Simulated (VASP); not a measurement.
**CdO: vibrations by perturbation theory with PBE**

The system is CdO.

```xyz
2
Lattice="0.0000 2.3843 2.3843 2.3843 0.0000 2.3843 2.3843 2.3843 0.0000" Properties=species:S:1:pos:R:3 pbc="T T T"
Cd    2.3843    2.3843    2.3843
O     0.0000    0.0000    0.0000
```

```
Program                : VASP 6.6.1
Task                   : vibrations by perturbation theory
Functional             : PBE
Potentials or basis    : VASP PAW PBE potentials, release 64 (Cd, O)
Cutoff                 : 600 eV
k mesh                 : 20 × 20 × 20
Occupations            : fermi-dirac, width 0.15 eV
Spin                   : no spin polarisation
Dipole correction      : no
Further INCAR settings : ALGO = Normal; EDIFF = 1e-08; NBANDS = 16; IBRION = 8; NSW = 1
```

```
Highest phonon frequency at Γ, LO-TO splitting left out : 241 cm⁻¹
```

Phonon frequencies in cm⁻¹ (negative: imaginary):
```tsv
q point	frequencies
(0.000, 0.000, 0.000)	0 0 0 241 241 241
```

Run time: 29 min on 1 thread of Oxide Virtual Turin-like Processor, on a shared host, peak memory 0.74 GiB.
